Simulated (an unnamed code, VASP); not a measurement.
**Two plane-wave programs on B2AsH2**

```
B H As
1.0
     0.00000    2.27676    5.01876
     2.25194    0.00000    5.01876
     2.25194    2.27676    0.00000
B H As
2 2 1
Direct
  0.75000 0.75000 0.75000
  0.25000 0.25000 0.25000
  0.36120 0.36120 0.63880
  0.63880 0.63880 0.36120
  0.00000 0.00000 0.00000
```

Change from the starting cell: species swapped into the SrFe2As2 type (Fmmm, No. 69).

Alike in both runs: task single point; functional PBE; k mesh 6 × 6 × 6; occupations gaussian, width 0.1 eV; no spin polarisation.

|  | VASP | unnamed code |
| --- | --- | --- |
| version | VASP 6.6.1 | unnamed code |
| potentials or method | VASP PAW PBE potentials, release 64 (B, H, As) | scalar-relativistic, plane waves, PAW |
| plane-wave cutoff (eV) | 520 | 420 |
| valence electrons in the cell | 13 | 23 |

|  | VASP | unnamed code | unnamed code less VASP |
| --- | --- | --- | --- |
| gap on the k mesh at the Fermi level (eV) | none | none | - |
| pressure (GPa) | -22.6 | -22.5 | +0.08 |
| traceless stress, the component that is largest in VASP (GPa) | 5.50 | 5.49 | -0.002 |
| rms of the force components (eV/Å) | 0.403 | 0.403 | +0.0001 |

Atom by atom the forces differ by 0.000 eV/Å (rms over components). A gap of «none» marks a metal or a gap that the smearing closes. VASP's potentials hold 13 valence electrons a cell and the unnamed code's 23, so a difference there can come from the potentials and not from the codes.

How long it took:

- unnamed code: 5.8 s of wall time on 1 thread of an Intel Xeon at 2.5 GHz (Skylake/Cascade Lake), started by `dft run input.yaml --threads 1 --pin off --max-ram 2560MiB --backend cpu --events-out ev --progress --plain --runs-dir out`.

Each run was timed once on a host shared with other jobs, which can slow it. A run may also have computed things that aren't shown. The unnamed code was a development build. These times show the scale of the cost.
